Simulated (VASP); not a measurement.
GdCd, 2 atoms in the cell. The typed cell holds 2 atoms: a = 3.713 Å, b = 3.746 Å, c = 3.804 Å, α = 90.34°, β = 89.99°, γ = 89.54°. 

| Property | Result |
| --- | --- |
| Program | VASP 6.6.1 |
| Task | single point |
| Functional | PBEsol |
| Potentials or basis | VASP PAW PBE potentials, release 64 (Gd, Cd) |
| Cutoff | 520 eV |
| k mesh | 5 × 5 × 5 |
| Occupations | fermi-dirac, width 0.05 eV |
| Spin | collinear spin, ferromagnetic start |
| Starting moments | [7.0, 0.0] μB |
| Dipole correction | no |
| Further INCAR settings | ALGO = Normal; EDIFF = 1e-06; NBANDS = 26 |

Potentials or basis: VASP PAW PBE potentials, release 64 (Gd, Cd).

The run is started by

```sh
$ cat potpaw_PBE.64/Gd/POTCAR potpaw_PBE.64/Cd/POTCAR > POTCAR
$ mpirun -np 1 vasp_std > vasp.out
```

Hardware: 1 thread of Oxide Virtual Turin-like Processor, on a shared host.

**Question.** How long does it take, and how much memory?

**Answer.** Wall time 5.7 min on 1 thread of Oxide Virtual Turin-like Processor, with other jobs on the host, peak memory 0.26 GiB. Counts: scf iterations 21, k points 63.
